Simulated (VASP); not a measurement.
# BiPt (P1) in VASP: further runs

BiPt is run at these levels: LDA; tasks: single point.

Program: VASP 6.6.1. These are calculated values, not measurements. Logs are shortened: lines on timing, memory, paths and dates and some standing lists are left out, and cuts for length are marked.

**1. The cell of the first run**

The typed cell holds 4 atoms: a = 4.308 Å, b = 4.308 Å, c = 5.481 Å, α = 90.00°, β = 90.00°, γ = 120.00°.

**2. Single point, LDA**

INCAR

```
ALGO = Normal
EDIFF = 1E-6
ENCUT = 520
GGA = CA
ISIF = 2
ISMEAR = -1
LASPH = T
LCHARG = F
LREAL = F
LWAVE = F
NBANDS = 33
NELM = 100
PREC = Accurate
SIGMA = 0.1
```

KPOINTS

```
k-points
0
Gamma
  4 4 3
```

POSCAR

```
BiPt
1.0
    4.3077963138      0.0000000000      0.0000000000
   -2.1538981569      3.7306614241      0.0000000000
    0.0000000000      0.0000000000      5.4808347075
Bi Pt
2 2
Direct
    0.3522300000      0.6858200000      0.2511100000
    0.6465200000      0.2999500000      0.7397300000
    0.9974700000      0.9813400000      0.0229800000
    0.9761000000      0.9901900000      0.4734900000
```

Potentials or basis: VASP PAW LDA potentials, release 64 (Bi_d, Pt).

Launch:

```
> cat potpaw_LDA.64/Bi_d/POTCAR potpaw_LDA.64/Pt/POTCAR > POTCAR
> mpirun -np 1 vasp_std > vasp.out
```

OUTCAR:

```text
EDIFF = 1E-6
   ENCUT = 520
   GGA = CA
   ISIF = 2
   ISMEAR = -1
   LASPH = T
   LREAL = F
   NELM = 100
   PREC = Accurate

 ion  position               nearest neighbor table
   1  0.352  0.686  0.251-   4 2.63   3 2.72   3 2.73   4 2.82   4 2.87   3 2.91   2 3.52   2 3.62
                             2 3.69   2 3.76   2 3.79   2 3.85
   2  0.647  0.300  0.740-   4 2.80   3 2.88   4 2.90   3 2.94   4 2.96   3 2.98   1 3.52   1 3.62
                             1 3.69   1 3.76   1 3.79   1 3.85
   3  0.997  0.981  0.023-   4 2.47   1 2.72   1 2.73   2 2.88   1 2.91   2 2.94   2 2.98   4 3.01

   4  0.976  0.990  0.473-   3 2.47   1 2.63   2 2.80   1 2.82   1 2.87   2 2.90   2 2.96   3 3.01

  LATTYP: Found a hexagonal cell.
 ALAT       =     4.3077963138
 C/A-ratio  =     1.2723059096

  Lattice vectors:

 A1 = (   4.3077963138,   0.0000000000,   0.0000000000)
 A2 = (  -2.1538981569,   3.7306614241,   0.0000000000)
 A3 = (   0.0000000000,   0.0000000000,   5.4808347075)

Analysis of symmetry for initial positions (statically):
=====================================================================
 Subroutine PRICEL returns:
 Original cell was already a primitive cell.

 Routine SETGRP: Setting up the symmetry group for a
 hexagonal supercell.

 Subroutine GETGRP returns: Found  1 space group operations
 (whereof  1 operations were pure point group operations)
 out of a pool of 24 trial point group operations.

The static configuration has the point symmetry C_1 .

Analysis of symmetry for dynamics (positions and initial velocities):
=====================================================================
 Subroutine PRICEL returns:
 Original cell was already a primitive cell.

 Routine SETGRP: Setting up the symmetry group for a
 hexagonal supercell.

 Subroutine GETGRP returns: Found  1 space group operations
 (whereof  1 operations were pure point group operations)
 out of a pool of 24 trial point group operations.

The dynamic configuration has the point symmetry C_1 .

 Subroutine INISYM returns: Found  1 space group operations
 (whereof  1 operations are pure point group operations),
 and found     1 'primitive' translations

----------------------------------------------------------------------------------------

[... 86 lines left out ...]
 SYSTEM =  unknown system
   PREC   = accura    normal or accurate (medium, high low for compatibility)
   ISTART =      0    job   : 0-new  1-cont  2-samecut
   ICHARG =      2    charge: 1-file 2-atom 10-const
   ISPIN  =      1    spin polarized calculation?
   LNONCOLLINEAR =      F non collinear calculations
   LSORBIT =      F    spin-orbit coupling
   LASPH  =      T    aspherical Exc in radial PAW
   ENCUT  =  520.0 eV  38.22 Ry    6.18 a.u.   8.01  8.01 10.19*2*pi/ulx,y,z
   NELM   =    100;   NELMIN=  2; NELMDL= -5     # of ELM steps
   EDIFF  = 0.1E-05   stopping-criterion for ELM
   LREAL  =      F    real-space projection
   EDIFFG = 0.1E-04   stopping-criterion for IOM
   NSW    =      0    number of steps for IOM
   IBRION =     -1    ionic relax: 0-MD 1-quasi-New 2-CG
   NFREE  =      0    steps in history (QN), initial steepest desc. (CG)
   ISIF   =      2    stress and relaxation
   ISYM   =      2    0-nonsym 1-usesym 2-fastsym
   POTIM  = 0.5000    time-step for ionic-motion
   TEBEG  =    0.0;   TEEND  =   0.0 temperature during run
   PSTRESS=    0.0 pullay stress
   NELECT =      50.0000    total number of electrons
   NUPDOWN=      -1.0000    fix difference up-down
   EMIN   =  10.00;   EMAX   =-10.00  energy-range for DOS
   EFERMI =   0.00;   METHOD = LEGACY
   ISMEAR =    -1;   SIGMA  =   0.10  broadening in eV -4-tet -1-fermi 0-gaus
   EFERMI_NEDOS =   21; number of points for ismear=-14 and -15
   IALGO  =     38    algorithm
   IMIX   =      4    mixing-type and parameters
     AMIX     =   0.40;   BMIX     =  1.00
     AMIX_MAG =   1.60;   BMIX_MAG =  1.00
  volume/ion in A,a.u.               =      22.02       148.60
  Fermi-wavevector in a.u.,A,eV,Ry     =   1.355509  2.561540 24.999392  1.837403
  Thomas-Fermi vector in A             =   2.482590
   LORBIT       =      0    0 simple, 1 ext, 2 COOP (PROOUT), +10 PAW based schemes
   GGA     = CA    functional components
   LHFCALC =     F    Hartree Fock is set to
   AEXX    =    0.0000 exact exchange contribution
   IVDW    =     0    specifies the selected vdW correction
   LEPSILON=     F    determine dielectric tensor
   LRPA    =     F    only Hartree local field effects (RPA)
 non-spin polarized calculation
  energy-cutoff  :      520.00
  volume of cell :       88.08
 maximum number of plane-waves:      2394
   NGX = 17   NGY = 17   NGZ = 21

 number of electron      49.9999997 magnetization

 Free energy of the ion-electron system (eV)
  ---------------------------------------------------
  ext. energy  EPLUGINS =         0.00000000
  ---------------------------------------------------
  free energy    TOTEN  =       -24.67397665 eV

  energy without entropy =      -24.61573337  energy(sigma->0) =      -24.64485501

 E-fermi :   9.4469     XC(G=0): -11.7339

 val. band max:        9.4281165283   @ k =   0.2500  -0.2500   0.3333
 cond. band min:       9.4702557228   @ k =  -0.2500   0.0000   0.3333
 fundamental gap:      0.0421391946
 Fermi energy:         9.4469438264

 k-point     1 :       0.0000    0.0000    0.0000
  band No.  band energies     occupation
      1     -13.6205      2.00000
      2     -13.6149      2.00000
      3     -13.6028      2.00000
      4     -13.6003      2.00000
      5     -13.5721      2.00000
      6     -13.4794      2.00000
[... 853 lines left out ...]
     32      16.6501      0.00000
     33      17.3567      0.00000

 [... further k-points ...]
[... 5 lines left out ...]
  --------------------------------------------------------------------------------------
  -------------------------------------------------------------------------------------
  Total        3.7469280      0.4493447      4.4519359      0.7564289      0.3639260     -0.0582432
  in kB       68.1550796      8.1733945     80.9788825     13.7591300      6.6196634     -1.0594194
  external PRESSURE =      52.4357856 kB  Pullay stress =       0.0000000 kB

 VOLUME and BASIS-vectors are now :
 -----------------------------------------------------------------------------
  energy-cutoff  :      520.00
  volume of cell :       88.08
      direct lattice vectors                 reciprocal lattice vectors
     4.307796314  0.000000000  0.000000000     0.232137252  0.134024491  0.000000000
    -2.153898157  3.730661424  0.000000000     0.000000000  0.268048983  0.000000000
     0.000000000  0.000000000  5.480834707     0.000000000  0.000000000  0.182453961

 POSITION                                       TOTAL-FORCE (eV/Angst)
 -----------------------------------------------------------------------------------
      0.04015      2.55856      1.37629        -0.850099     -1.188297     -0.308568
      2.13901      1.11901      4.05434        -0.056095      0.433429      0.327253
      2.18319      3.66105      0.12595         0.183395      0.371727     -3.731729
      2.07207      3.69406      2.59512         0.722799      0.383142      3.713044
 -----------------------------------------------------------------------------------
    total drift:                               -0.000044     -0.000027      0.000369

  FREE ENERGIE OF THE ION-ELECTRON SYSTEM (eV)
  ---------------------------------------------------
  free  energy   TOTEN  =       -24.6739766510 eV

  energy  without entropy=      -24.6157333652  energy(sigma->0) =      -24.64485501
```

OSZICAR:

```text
N       E                     dE             d eps       ncg     rms          rms(c)
DAV:   1     0.543833739193E+03    0.54383E+03   -0.24986E+04  1716   0.184E+03
DAV:   2     0.308861726104E+02   -0.51295E+03   -0.49087E+03  1764   0.503E+02
DAV:   3    -0.230626222101E+02   -0.53949E+02   -0.51952E+02  1999   0.166E+02
DAV:   4    -0.250980155815E+02   -0.20354E+01   -0.20182E+01  1989   0.334E+01
DAV:   5    -0.251879406734E+02   -0.89925E-01   -0.89913E-01  2500   0.678E+00    0.126E+01
DAV:   6    -0.247948468719E+02    0.39309E+00   -0.83410E-01  1943   0.613E+00    0.668E+00
DAV:   7    -0.246915989305E+02    0.10325E+00   -0.15306E-01  2165   0.348E+00    0.239E+00
DAV:   8    -0.246748909861E+02    0.16708E-01   -0.58970E-02  2070   0.186E+00    0.409E-01
DAV:   9    -0.246740977241E+02    0.79326E-03   -0.49817E-03  2214   0.696E-01    0.133E-01
DAV:  10    -0.246739943118E+02    0.10341E-03   -0.64268E-04  1968   0.269E-01    0.540E-02
DAV:  11    -0.246739755857E+02    0.18726E-04   -0.98136E-05  2179   0.970E-02    0.190E-02
DAV:  12    -0.246739769015E+02   -0.13158E-05   -0.13534E-05  1903   0.310E-02    0.398E-03
DAV:  13    -0.246739766510E+02    0.25048E-06   -0.19262E-06  1392   0.171E-02
   1 F= -.24673977E+02 E0= -.24644855E+02  d E =-.582433E-01
```

stdout:

```text
POSCAR found type information on POSCAR BiPt
 POSCAR found :  2 types and       4 ions
 scaLAPACK will be used
 LDA part: xc-table for (Slater(with rela. corr.)+CA(PZ))
 , standard interpolation
 POSCAR, INCAR and KPOINTS ok, starting setup
 FFT: planning ... GRIDC
 FFT: planning ... GRID_SOFT
 FFT: planning ... GRID
 WAVECAR not read
 entering main loop
```

Run time: 22 s. Hardware: 1 thread of Intel Xeon 6975P-C (Granite Rapids), shared host; peak memory 0.2 GiB.

What came out:

```
Free energy            : -24.6740 eV
Pressure               : 5.2 GPa
Largest force          : 3.802 eV/Å
Band gap on the k mesh : zero (band 25 reaches 10.84 eV, above the bottom of band 26 at 7.88 eV)
```

Forces on the atoms (eV/Å):
```
Bi  -0.850 -1.188 -0.309
Bi  -0.056  0.433  0.327
Pt   0.183  0.372 -3.732
Pt   0.723  0.383  3.713
```

Levels at points of the mesh, in eV from the Fermi level:
```tsv
k point	band 22	band 23	band 24	band 25	band 26	band 27	band 28	band 29
(0.00, 0.00, 0.00)	-1.67	-0.12	0.61	0.96	1.82	2.34	2.93	3.25
(0.50, 0.00, 0.00)	-2.63	-2.42	-1.71	-1.63	-1.56	2.27	3.87	4.29
(0.00, 0.50, 0.00)	-2.56	-2.28	-1.77	-1.51	-1.44	1.96	3.97	4.27
(0.50, 0.50, 0.00)	-2.59	-2.37	-1.72	-1.59	-1.51	2.18	3.79	4.24
```

Caveat: the k points lie up to 0.42 Å⁻¹ apart; spin-orbit coupling is left out, which moves the levels of the heavy elements; forces of over 1 eV/Å act on the atoms, so gaps and moduli don't describe the material at rest.

**3. Single point, LDA**

This run uses another cell than the first one, of 22.13 Å³/atom, 1.005 times its volume.

INCAR

```
SYSTEM = BiPt
PREC = Accurate
ENCUT = 520
EDIFF = 1E-6
ISMEAR = -1
SIGMA = 0.1
LREAL = .FALSE.
LASPH = .TRUE.
NELM = 80
ALGO = Normal
ISIF = 2
LWAVE = .FALSE.
LCHARG = .TRUE.
LELF = .TRUE.
LVHAR = .TRUE.
NBANDS = 33
```

KPOINTS

```
regular mesh
0
G
  4 4 3
  0 0 0
```

POSCAR

```
BiPt
1.0
    4.3150000000      0.0000000000      0.0000000000
   -2.1575000000      3.7369000000      0.0000000000
    0.0000000000      0.0000000000      5.4900000000
Bi Pt
2 2
Direct
    0.3522300000      0.6858200000      0.2511100000
    0.6465200000      0.2999500000      0.7397300000
    0.9974700000      0.9813400000      0.0229800000
    0.9761000000      0.9901900000      0.4734900000
```

Potentials or basis: VASP PAW LDA potentials, release 64 (Bi_d, Pt).

Launch:

```
> cat potpaw_LDA.64/Bi_d/POTCAR potpaw_LDA.64/Pt/POTCAR > POTCAR
> mpirun -np 1 vasp_std > vasp.out
```

It took 23 s on 1 thread of Intel Xeon 6975P-C (Granite Rapids), shared host; peak memory 0.2 GiB.

The run converged. Its results:

```yaml
Free_energy: -24.6878 eV
Pressure: 4.5 GPa
Largest_force: 3.721 eV/Å
Band_gap_on_the_k_mesh: zero (band 25 reaches 10.76 eV, above the bottom of band 26 at 7.81 eV)
```

Forces in eV/Å, atoms in the order of the input:
```
Bi  -0.832 -1.162 -0.303
Bi  -0.054  0.422  0.320
Pt   0.179  0.365 -3.651
Pt   0.708  0.375  3.634
```

Stress tensor (GPa, compression positive):
```
 6.02  1.34 -0.10
 1.34  0.24  0.65
-0.10  0.65  7.22
```

Levels at points of the mesh, in eV from the Fermi level:
| k point | band 21 | band 22 | band 23 | band 24 | band 25 | band 26 | band 27 | band 28 | band 29 | band 30 |
| --- | --- | --- | --- | --- | --- | --- | --- | --- | --- | --- |
| (0.00, 0.00, 0.00) | -1.80 | -1.66 | -0.11 | 0.61 | 0.95 | 1.79 | 2.34 | 2.92 | 3.23 | 3.72 |
| (0.50, 0.00, 0.00) | -2.66 | -2.61 | -2.41 | -1.70 | -1.62 | -1.56 | 2.26 | 3.86 | 4.28 | 4.57 |
| (0.00, 0.50, 0.00) | -2.63 | -2.53 | -2.26 | -1.75 | -1.51 | -1.43 | 1.94 | 3.96 | 4.26 | 4.71 |
| (0.50, 0.50, 0.00) | -2.78 | -2.57 | -2.36 | -1.71 | -1.58 | -1.51 | 2.16 | 3.77 | 4.24 | 4.78 |

Caveat: the k points lie up to 0.42 Å⁻¹ apart; spin-orbit coupling is left out, which moves the levels of the heavy elements; forces of over 1 eV/Å act on the atoms, so gaps and moduli don't describe the material at rest.

**4. Single point, LDA**

This run uses another cell than the first one, of 22.13 Å³/atom, 1.005 times its volume.

INCAR

```
ALGO = Normal
EDIFF = 1E-6
ENCUT = 520
ISIF = 2
ISMEAR = -1
LASPH = T
LCHARG = F
LREAL = F
LWAVE = F
NBANDS = 33
NELM = 100
PREC = Accurate
SIGMA = 0.1
```

KPOINTS

```
k-points
0
Gamma
  4 4 3
```

POSCAR, as its differences from that of step 3:

```diff
@@ -9,3 +9,3 @@
     0.3522300000      0.6858200000      0.2511100000
-    0.6465200000      0.2999500000      0.7397300000
+    0.6471890037      0.3012880074      0.7397300000
     0.9974700000      0.9813400000      0.0229800000
```

Launch:

```
> cat potpaw_LDA.64/Bi_d/POTCAR potpaw_LDA.64/Pt/POTCAR > POTCAR
> mpirun -np 1 vasp_std > vasp.out
```

Run time: 22 s. Hardware: 1 thread of Intel Xeon 6975P-C (Granite Rapids), shared host; peak memory 0.2 GiB.

The run converged. Its results:

```yaml
Free_energy: -24.6898 eV
Pressure: 4.5 GPa
Largest_force: 3.725 eV/Å
Band_gap_on_the_k_mesh: zero (band 25 reaches 10.76 eV, above the bottom of band 26 at 7.81 eV)
```

Forces in eV/Å, atoms in the order of the input:
```
Bi  -0.832 -1.158 -0.302
Bi  -0.053  0.401  0.317
Pt   0.180  0.372 -3.653
Pt   0.705  0.385  3.637
```

Stress tensor (GPa, compression positive):
```
 5.97  1.34 -0.09
 1.34  0.24  0.64
-0.09  0.64  7.21
```

Levels at points of the mesh, in eV from the Fermi level:
| k point | band 23 | band 24 | band 25 | band 26 | band 27 | band 28 |
| --- | --- | --- | --- | --- | --- | --- |
| (0.00, 0.00, 0.00) | -0.10 | 0.60 | 0.95 | 1.79 | 2.34 | 2.92 |
| (0.50, 0.00, 0.00) | -2.41 | -1.70 | -1.62 | -1.56 | 2.25 | 3.87 |
| (0.00, 0.50, 0.00) | -2.26 | -1.75 | -1.52 | -1.43 | 1.95 | 3.96 |
| (0.50, 0.50, 0.00) | -2.36 | -1.71 | -1.59 | -1.51 | 2.16 | 3.78 |

Caveat: the k points lie up to 0.42 Å⁻¹ apart; spin-orbit coupling is left out, which moves the levels of the heavy elements; forces of over 1 eV/Å act on the atoms, so gaps and moduli don't describe the material at rest.

(Part 1 of 2 ends here.)
